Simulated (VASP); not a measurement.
A run of VASP 6.6.1 is set up as follows.

Contents of INCAR:

```
PREC = Accurate ; ENCUT = 520
EDIFF = 1E-6 ; ISMEAR = -1
SIGMA = 0.08 ; LREAL = False
LASPH = True ; NELM = 60
ALGO = Normal ; ISIF = 2
LWAVE = False ; LCHARG = False
GGA = PE ; NBANDS = 8
```

Contents of KPOINTS:

```
regular mesh
0
Gamma
  18 18 18
```

File POSCAR:

```
B
1.0
   -1.1460566302      1.1460566302      1.1460566302
    1.1460566302     -1.1460566302      1.1460566302
    1.1460566302      1.1460566302     -1.1460566302
B
1
Direct
    0.0000000000      0.0000000000      0.0000000000
```

Potentials or basis: VASP PAW PBE potentials, release 64 (B).

Run with:

```sh
$ cat potpaw_PBE.64/B/POTCAR > POTCAR
$ mpirun -np 1 vasp_std > vasp.out
```

(1) Predict the pressure.

## Answers

(1) 4.8 GPa.

The PBE single point behind this took 5.5 s of wall time on one MPI rank of Intel Xeon 6975P-C. The host was shared with other jobs, which can slow a run.
